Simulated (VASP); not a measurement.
A run of VASP 6.6.1:

POSCAR

```
ZnS
1.0
   -3.8109987816      0.0000000000      0.0000000000
   -1.9054993908     -3.3004217586      0.0000000000
   -1.5243995126      0.0000000000     12.4680000000
Zn S
4 4
Direct
    0.0718333333      0.3333333333      0.6537500000
    0.2718333333      0.3333333333      0.1537500000
    0.3051666667      0.6666666667      0.9037500000
    0.5051666667      0.6666666667      0.4037500000
   -0.0051666667      0.3333333333      0.8462500000
    0.1948333333      0.3333333333      0.3462500000
    0.6281666667      0.6666666667      0.0962500000
    0.4281666667      0.6666666667      0.5962500000
```

INCAR.step1

```
SYSTEM = ZnS
PREC     = Accurate       ! precision mode
ENCUT    = 520            ! plane-wave cutoff, eV
ISMEAR   = 0              ! smearing method
SIGMA    = 0.05           ! smearing width, eV
LREAL    = .False.        ! projectors in reciprocal space
LASPH    = .True.         ! aspherical terms in the spheres
NELM     = 100            ! most SCF steps
NBANDS   = 46             ! bands
GGA      = PE             ! functional
ALGO     = Normal         ! electronic algorithm
EDIFF    = 1E-4           ! SCF threshold, eV
LWAVE    = .True.         ! write WAVECAR
LCHARG   = .False.        ! write CHGCAR
```

Contents of INCAR.step2:

```
SYSTEM = ZnS
PREC     = Accurate       ! precision mode
ENCUT    = 520            ! plane-wave cutoff, eV
EDIFF    = 1E-6           ! SCF threshold, eV
ISMEAR   = 0              ! smearing method
SIGMA    = 0.05           ! smearing width, eV
LREAL    = .False.        ! projectors in reciprocal space
LASPH    = .True.         ! aspherical terms in the spheres
NELM     = 100            ! most SCF steps
ALGO     = Normal         ! electronic algorithm
ISIF     = 2              ! what is computed and relaxed
LWAVE    = .False.        ! write WAVECAR
LCHARG   = .False.        ! write CHGCAR
METAGGA  = R2SCAN         ! meta-GGA
LMIXTAU  = .True.       
NBANDS   = 46             ! bands
ISTART   = 1
```

File KPOINTS:

```
Automatic mesh
0
Gamma
  7 7 2
  0 0 0
```

Potentials or basis: VASP PAW PBE potentials, release 64 (Zn, S).

The run is started by

```sh
$ cat potpaw_PBE.64/Zn/POTCAR potpaw_PBE.64/S/POTCAR > POTCAR
$ cp INCAR.step1 INCAR
$ mpirun -np 1 vasp_std > vasp.out
$ cp INCAR.step2 INCAR
$ mpirun -np 1 vasp_std > vasp.out
```

Hardware: 1 thread of Intel(R) Xeon(R) 6975P-C (Granite Rapids) (shared host).

How long does it take, and how much memory?

It took 8.9 min on 1 thread of Intel(R) Xeon(R) 6975P-C (Granite Rapids), with other jobs on the host, peak memory 0.45 GiB. Counts: k points 50.
